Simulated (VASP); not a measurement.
**CoSi2: single point with PBEsol**

The system is CoSi2.

```
Co Si
1.0
     0.00000    2.66077    2.66077
     2.66077    0.00000    2.66077
     2.66077    2.66077    0.00000
Co Si
1 2
Direct
  0.00000 0.00000 0.00000
  0.25000 0.25000 0.25000
  0.75000 0.75000 0.75000
```

```
Program                : VASP 6.6.1
Task                   : single point
Functional             : PBEsol
Potentials or basis    : VASP PAW PBE potentials, release 64 (Co, Si)
Cutoff                 : 520 eV
k mesh                 : 14 × 14 × 14
Occupations            : gaussian, width 0.1 eV
Spin                   : no spin polarisation
Dipole correction      : no
Further INCAR settings : ALGO = Normal; EDIFF = 1e-07; NBANDS = 16
```

The pressure is -0.9 GPa and the band gap on the k mesh is zero (an odd number of electrons rules out a gap without spin polarisation).

Levels at points of the mesh, in eV from the Fermi level:
```csv
k point,band 5,band 6,band 7,band 8,band 9,band 10,band 11,band 12,band 13,band 14
"(0.00, 0.00, 0.00)",-1.99,-1.99,0.97,3.42,3.42,3.42,3.49,3.49,3.49,5.73
"(0.50, 0.00, 0.00)",-2.25,-1.70,-1.70,-0.49,-0.49,2.70,3.47,3.47,4.51,10.43
"(0.50, 0.50, 0.00)",-3.72,-2.04,-2.04,-2.00,-1.39,1.64,2.87,8.59,9.77,9.77
```

It took 46 s on 1 thread of Intel(R) Xeon(R) Platinum 8488C (Sapphire Rapids), on a shared host, peak memory 0.19 GiB.

Caveat: the PAW data sets were made with another functional, which shifts forces and pressure a little; the run has no spin polarisation. Spin polarisation is off, so any magnetic state and its effect on volume and gap are missing.
